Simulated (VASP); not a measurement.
# SiO2 (P3_221) in VASP: single point with PBE

Aim: the single point of SiO2 with PBE.

Program: VASP 6.6.1. These are calculated values, not measurements. Logs are shortened: lines on timing, memory, paths and dates and some standing lists are left out, and cuts for length are marked.

### Step 1. The cell of the first run

The structure is trigonal, space group P3_221 (No. 154). The conventional cell has a = 5.018 Å, b = 5.018 Å, c = 5.510 Å, α = 90.00°, β = 90.00°, γ = 120.00°. Within 2.2 Å of Si (site symmetry 2) lie 4 O at 1.63 Å. Si (site symmetry 2) has 4 O at 1.63 Å within 2.2 Å. Within 2.2 Å of O (site symmetry 1) lie 2 Si at 1.63 Å. Within 2.2 Å of O (site symmetry 1) lie 2 Si at 1.63 Å. O (site symmetry 1) has 2 Si at 1.63 Å within 2.2 Å.

### Step 2. Single point, PBE

File INCAR:

```
PREC = Accurate ; ENCUT = 520
EDIFF = 1E-7 ; ISMEAR = 0
SIGMA = 0.01 ; LREAL = Auto
LASPH = T ; NELM = 60
ALGO = Normal ; ISIF = 2
LWAVE = F ; LCHARG = F
GGA = PE ; NBANDS = 120
```

File KPOINTS:

```
Automatic mesh
0
Gamma
  2 2 2
  0.5 0.5 0.5
```

File POSCAR:

```
SiO2
1.0
    5.0184321724      0.0000000000      5.5095000252
    5.0184321724      0.0000000000     -5.5095000252
    0.0000000000      8.6921794969      0.0000000000
Si O
12 24
Direct
    0.5475614360      0.2142281026      0.2382104614
    0.0475614360      0.7142281026      0.2382104614
    0.7975614360      0.4642281026      0.7382104614
    0.2975614360      0.9642281026      0.7382104614
    0.6308947693      0.6308947693      0.2617895386
    0.1308947693      0.1308947693      0.2617895386
    0.8808947693      0.8808947693      0.7617895386
    0.3808947693      0.3808947693      0.7617895386
    0.3215437947      0.6548771280      0.5000000000
    0.8215437947      0.1548771280      0.5000000000
    0.5715437947      0.9048771280      0.0000000000
    0.0715437947      0.4048771280      0.0000000000
    0.1626858804      0.6237019238      0.3719824993
    0.6626858804      0.1237019238      0.3719824993
    0.4126858804      0.8737019238      0.8719824993
    0.9126858804      0.3737019238      0.8719824993
    0.5185485684      0.6462312784      0.4208148483
    0.0185485684      0.1462312784      0.4208148483
    0.7685485684      0.8962312784      0.9208148483
    0.2685485684      0.3962312784      0.9208148483
    0.1272414861      0.9215908629      0.2072026525
    0.6272414861      0.4215908629      0.2072026525
    0.3772414861      0.1715908629      0.7072026525
    0.8772414861      0.6715908629      0.7072026525
    0.5403685905      0.7460192138      0.1280175007
    0.0403685905      0.2460192138      0.1280175007
    0.7903685905      0.9960192138      0.6280175007
    0.2903685905      0.4960192138      0.6280175007
    0.3382575295      0.2105748195      0.2927973475
    0.8382575295      0.7105748195      0.2927973475
    0.5882575295      0.4605748195      0.7927973475
    0.0882575295      0.9605748195      0.7927973475
    0.5628979451      0.1018819017      0.0791851517
    0.0628979451      0.6018819017      0.0791851517
    0.8128979451      0.3518819017      0.5791851517
    0.3128979451      0.8518819017      0.5791851517
```

Potentials or basis: VASP PAW PBE potentials, release 64 (Si, O).

Started as:

```console
cat potpaw_PBE.64/Si/POTCAR potpaw_PBE.64/O/POTCAR > POTCAR
mpirun -np 1 vasp_std > vasp.out
```

OUTCAR:

```text
PREC = Accurate
   ENCUT = 520
   EDIFF = 1E-7
   ISMEAR = 0
   LREAL = Auto
   LASPH = T
   NELM = 60
   ISIF = 2
   GGA = PE

 ion  position               nearest neighbor table
   1  0.548  0.214  0.238-  33 1.63  22 1.63  14 1.63  29 1.63  10 3.12  11 3.12   5 3.12   6 3.12

   2  0.048  0.714  0.238-  34 1.63  21 1.63  13 1.63  30 1.63   9 3.12  12 3.12   6 3.12   5 3.12

   3  0.798  0.464  0.738-  35 1.63  24 1.63  16 1.63  31 1.63  12 3.12  10 3.12   7 3.12   8 3.12

   4  0.298  0.964  0.738-  36 1.63  23 1.63  15 1.63  32 1.63  11 3.12   9 3.12   8 3.12   7 3.12

   5  0.631  0.631  0.262-  30 1.63  17 1.63  22 1.63  25 1.63  11 3.12   9 3.12   1 3.12   2 3.12

   6  0.131  0.131  0.262-  29 1.63  18 1.63  21 1.63  26 1.63  12 3.12  10 3.12   2 3.12   1 3.12
[... 35 lines left out ...]
  35  0.813  0.352  0.579-   3 1.63  10 1.63
  36  0.313  0.852  0.579-   4 1.63   9 1.63

  LATTYP: Found a base centered orthorhombic cell.
 ALAT       =    10.0368643448
 B/A-ratio  =     1.0978528425
 C/A-ratio  =     0.8660254038

  Lattice vectors:

 A1 = (   5.0184321724,   0.0000000000,   5.5095000252)
 A2 = (   5.0184321724,   0.0000000000,  -5.5095000252)
 A3 = (   0.0000000000,   8.6921794969,   0.0000000000)

Analysis of symmetry for initial positions (statically):
=====================================================================
 Subroutine PRICEL returns following result:

  LATTYP: Found a hexagonal cell.
 ALAT       =     5.0184321724
 C/A-ratio  =     1.0978528425

  Lattice vectors:

 A1 = (   5.0184321724,   0.0000000000,   0.0000000000)
 A2 = (  -2.5092160862,  -4.3460897485,   0.0000000000)
 A3 = (   0.0000000000,   0.0000000000,  -5.5095000252)

   4 primitive cells build up your supercell.

 Routine SETGRP: Setting up the symmetry group for a
 base centered orthorhombic supercell.

 Subroutine GETGRP returns: Found  2 space group operations
 (whereof  1 operations were pure point group operations)
 out of a pool of  8 trial point group operations.

The static configuration has the point symmetry C_1 .
 The point group associated with its full space group is C_2 .

Analysis of symmetry for dynamics (positions and initial velocities):
=====================================================================
 Subroutine PRICEL returns following result:

  LATTYP: Found a hexagonal cell.
 ALAT       =     5.0184321724
 C/A-ratio  =     1.0978528425

  Lattice vectors:

 A1 = (   5.0184321724,   0.0000000000,   0.0000000000)
 A2 = (  -2.5092160862,  -4.3460897485,   0.0000000000)
 A3 = (   0.0000000000,   0.0000000000,  -5.5095000252)

   4 primitive cells build up your supercell.

 Routine SETGRP: Setting up the symmetry group for a
 base centered orthorhombic supercell.

 Subroutine GETGRP returns: Found  2 space group operations
 (whereof  1 operations were pure point group operations)
 out of a pool of  8 trial point group operations.

The dynamic configuration has the point symmetry C_1 .
 The point group associated with its full space group is C_2 .

 Subroutine INISYM returns: Found  2 space group operations
 (whereof  1 operations are pure point group operations),
 and found     4 'primitive' translations

----------------------------------------------------------------------------------------

                                     Primitive cell

  volume of cell :     120.1653

  direct lattice vectors                    reciprocal lattice vectors
     5.018432172  0.000000000  0.000000000     0.199265421 -0.115045945  0.000000000
    -2.509216086 -4.346089748  0.000000000     0.000000000 -0.230091889  0.000000000
     0.000000000  0.000000000 -5.509500025     0.000000000  0.000000000 -0.181504673

  length of vectors
     5.018432172  5.018432172  5.509500025     0.230091889  0.230091889  0.181504673

  position of ions in fractional coordinates (direct lattice)
     0.523579077  0.523579077  0.666666667
     0.000000000  0.476420923  0.000000000
     0.476420923  0.000000000  0.333333333
     0.414405305  0.256035001  0.461016043
     0.743964999  0.158370303  0.127682710
     0.841629696  0.585594695  0.794349377
     0.158370304  0.743964999  0.205650623
     0.256035002  0.414405305  0.872317290
     0.585594695  0.841629697  0.538983957

  ion indices of the primitive-cell ions
   primitive index   ion index
                 1           1
                 2           5
                 3          10
                 4          14
                 5          20
                 6          22
                 7          25
                 8          29
                 9          33

----------------------------------------------------------------------------------------

 KPOINTS: Automatic mesh

Automatic generation of k-mesh.
 Grid dimensions read from file:
 generate k-points for:    2    2    2

 Generating k-lattice:

  Cartesian coordinates                     Fractional coordinates (reciprocal lattice)
     0.049816355  0.000000000  0.045376168     0.500000000  0.000000000  0.000000000
     0.049816355  0.000000000 -0.045376168     0.000000000  0.500000000  0.000000000
     0.000000000  0.057522972  0.000000000     0.000000000  0.000000000  0.500000000

  Length of vectors
     0.067384463  0.067384463  0.057522972

  Shift w.r.t. Gamma in fractional coordinates (k-lattice)
     0.500000000  0.500000000  0.500000000

 Subroutine IBZKPT returns following result:
 ===========================================

 Found      3 irreducible k-points:

 Following reciprocal coordinates:
            Coordinates               Weight
  0.250000  0.250000  0.250000      4.000000
 -0.250000  0.250000  0.250000      2.000000
  0.250000 -0.250000  0.250000      2.000000
   k-points           NKPTS =      3   k-points in BZ     NKDIM =      3   number of bands    NBANDS=    120
   number of dos      NEDOS =    301   number of ions     NIONS =     36
   total plane-waves  NPLWV = 219520
   dimension x,y,z NGX =    56 NGY =   56 NGZ =   70
   dimension x,y,z NGXF=   112 NGYF=  112 NGZF=  140
   ions per type =              12  24
   NGX,Y,Z   is equivalent  to a cutoff of  12.49, 12.49, 13.39 a.u.
   NGXF,Y,Z  is equivalent  to a cutoff of  24.98, 24.98, 26.78 a.u.
 SYSTEM =  unknown system
   PREC   = accura    normal or accurate (medium, high low for compatibility)
   ISTART =      0    job   : 0-new  1-cont  2-samecut
   ICHARG =      2    charge: 1-file 2-atom 10-const
   ISPIN  =      1    spin polarized calculation?
   LNONCOLLINEAR =      F non collinear calculations
   LSORBIT =      F    spin-orbit coupling
   LASPH  =      T    aspherical Exc in radial PAW
   ENCUT  =  520.0 eV  38.22 Ry    6.18 a.u.  13.86 13.86 16.16*2*pi/ulx,y,z
   NELM   =     60;   NELMIN=  2; NELMDL= -5     # of ELM steps
   EDIFF  = 0.1E-06   stopping-criterion for ELM
   LREAL  =      T    real-space projection
   EDIFFG = 0.1E-05   stopping-criterion for IOM
   NSW    =      0    number of steps for IOM
   IBRION =     -1    ionic relax: 0-MD 1-quasi-New 2-CG
   NFREE  =      0    steps in history (QN), initial steepest desc. (CG)
   ISIF   =      2    stress and relaxation
   ISYM   =      2    0-nonsym 1-usesym 2-fastsym
   POTIM  = 0.5000    time-step for ionic-motion
   TEBEG  =    0.0;   TEEND  =   0.0 temperature during run
   PSTRESS=    0.0 pullay stress
   NELECT =     192.0000    total number of electrons
   NUPDOWN=      -1.0000    fix difference up-down
   EMIN   =  10.00;   EMAX   =-10.00  energy-range for DOS
   EFERMI =   0.00;   METHOD = LEGACY
   ISMEAR =     0;   SIGMA  =   0.01  broadening in eV -4-tet -1-fermi 0-gaus
   EFERMI_NEDOS =   21; number of points for ismear=-14 and -15
   IALGO  =     38    algorithm
   IMIX   =      4    mixing-type and parameters
     AMIX     =   0.40;   BMIX     =  1.00
     AMIX_MAG =   1.60;   BMIX_MAG =  1.00
  volume/ion in A,a.u.               =      13.35        90.10
  Fermi-wavevector in a.u.,A,eV,Ry     =   1.205671  2.278388 19.778018  1.453643
  Thomas-Fermi vector in A             =   2.341361
   LORBIT       =      0    0 simple, 1 ext, 2 COOP (PROOUT), +10 PAW based schemes
   GGA     = PE    functional components
   LHFCALC =     F    Hartree Fock is set to
   AEXX    =    0.0000 exact exchange contribution
   IVDW    =     0    specifies the selected vdW correction
   LEPSILON=     F    determine dielectric tensor
   LRPA    =     F    only Hartree local field effects (RPA)
 non-spin polarized calculation
 Gauss-broadening in eV      SIGMA  =   0.01
  energy-cutoff  :      520.00
  volume of cell :      480.66
 maximum number of plane-waves:     12951
   NGX = 27   NGY = 27   NGZ = 33

 number of electron     191.9999971 magnetization

 Free energy of the ion-electron system (eV)
  ---------------------------------------------------
  ext. energy  EPLUGINS =         0.00000000
  ---------------------------------------------------
  free energy    TOTEN  =      -284.59842588 eV

  energy without entropy =     -284.59842588  energy(sigma->0) =     -284.59842588

 E-fermi :   0.6831     XC(G=0):  -8.9031

 val. band max:        0.6168743529   @ k =   0.2500   0.2500   0.2500
 cond. band min:       7.0892225861   @ k =   0.2500  -0.2500   0.2500
 fundamental gap:      6.4723482332
 Fermi energy:         0.6830616886

 k-point     1 :       0.2500    0.2500    0.2500
  band No.  band energies     occupation
      1     -18.4407      2.00000
      2     -18.1598      2.00000
      3     -18.1359      2.00000
      4     -18.0930      2.00000
      5     -17.9961      2.00000
      6     -17.7045      2.00000
[... 100 lines left out ...]
    107       9.7413      0.00000
    108      10.0824      0.00000

 k-point     2 :      -0.2500    0.2500    0.2500
  band No.  band energies     occupation
      1     -18.4531      2.00000
      2     -18.2066      2.00000
      3     -18.1268      2.00000
      4     -18.1268      2.00000
      5     -17.6948      2.00000
      6     -17.6948      2.00000
[... 100 lines left out ...]
    107       9.8389      0.00000
    108       9.8389      0.00000

 k-point     3 :       0.2500   -0.2500    0.2500
  band No.  band energies     occupation
      1     -18.4533      2.00000
      2     -18.2031      2.00000
      3     -18.1290      2.00000
      4     -18.1290      2.00000
      5     -17.6884      2.00000
      6     -17.6873      2.00000
[... 100 lines left out ...]
    107       9.6987      0.00000
    108      10.0670      0.00000
 [bands above 108 left out]

------------------------ aborting loop because EDIFF is reached ----------------------------------------

  FORCE on cell =-STRESS in cart. coord.  units (eV):
  Direction    XX          YY          ZZ          XY          YZ          ZX
  --------------------------------------------------------------------------------------
  -------------------------------------------------------------------------------------
  Total        0.3800156      0.4019138      0.4283972      0.0000000     -0.0051943      0.0000000
  in kB        1.2666979      1.3396906      1.4279673      0.0000000     -0.0173141      0.0000000
  external PRESSURE =       1.3447853 kB  Pullay stress =       0.0000000 kB

 VOLUME and BASIS-vectors are now :
 -----------------------------------------------------------------------------
  energy-cutoff  :      520.00
  volume of cell :      480.66
      direct lattice vectors                 reciprocal lattice vectors
     5.018432172  0.000000000  5.509500025     0.099632711  0.000000000  0.090752336
     5.018432172  0.000000000 -5.509500025     0.099632711  0.000000000 -0.090752336
     0.000000000  8.692179497  0.000000000     0.000000000  0.115045945  0.000000000

 POSITION                                       TOTAL-FORCE (eV/Angst)
 -----------------------------------------------------------------------------------
      3.82299      2.07057      1.83650         0.006999     -0.012425     -0.000561
      3.82299      2.07057     -3.67300         0.006999     -0.012425     -0.000561
      6.33221      6.41666      1.83650         0.006999     -0.012425     -0.000561
      6.33221      6.41666     -3.67300         0.006999     -0.012425     -0.000561
      6.33221      2.27552      0.00000         0.006999      0.012425      0.000561
      1.31377      2.27552      0.00000         0.006999      0.012425      0.000561
[... 28 lines left out ...]
      5.84537      5.03438      2.53997        -0.006151      0.007383      0.003066
      5.84537      5.03438     -2.96953        -0.006151      0.007383      0.003066
 -----------------------------------------------------------------------------------
    total drift:                               -0.022107      0.000003      0.000127

  FREE ENERGIE OF THE ION-ELECTRON SYSTEM (eV)
  ---------------------------------------------------
  free  energy   TOTEN  =      -284.5984258799 eV

  energy  without entropy=     -284.5984258799  energy(sigma->0) =     -284.59842588
```

Wall time 6.5 min (1 thread of Intel Xeon Platinum 8259CL at 2.50GHz (Skylake/Cascade Lake), shared host); peak memory 0.5 GiB.

Results:

| Quantity | Value |
| --- | --- |
| Free energy | -284.5984 eV |
| Pressure | 0.1 GPa |
| Largest force | 0.018 eV/Å |
| Band gap on the k mesh | 6.47 eV |

Forces on the atoms (eV/Å):
```
Si   0.007 -0.012 -0.001
Si   0.007 -0.012 -0.001
Si   0.007 -0.012 -0.001
Si   0.007 -0.012 -0.001
Si   0.007  0.012  0.001
Si   0.007  0.012  0.001
Si   0.007  0.012  0.001
Si   0.007  0.012  0.001
Si  -0.018  0.000  0.000
Si  -0.018  0.000  0.000
Si  -0.018  0.000  0.000
Si  -0.018  0.000  0.000
O    0.009 -0.002  0.000
O    0.009 -0.002  0.000
O    0.009 -0.002  0.000
O    0.009 -0.002  0.000
O   -0.006 -0.007 -0.003
O   -0.006 -0.007 -0.003
O   -0.006 -0.007 -0.003
O   -0.006 -0.007 -0.003
O   -0.001  0.009 -0.004
O   -0.001  0.009 -0.004
O   -0.001  0.009 -0.004
O   -0.001  0.009 -0.004
O    0.009  0.002  0.000
O    0.009  0.002  0.000
O    0.009  0.002  0.000
O    0.009  0.002  0.000
O   -0.001 -0.009  0.004
O   -0.001 -0.009  0.004
O   -0.001 -0.009  0.004
O   -0.001 -0.009  0.004
O   -0.006  0.007  0.003
O   -0.006  0.007  0.003
O   -0.006  0.007  0.003
O   -0.006  0.007  0.003
```

A k mesh can miss the band edges.
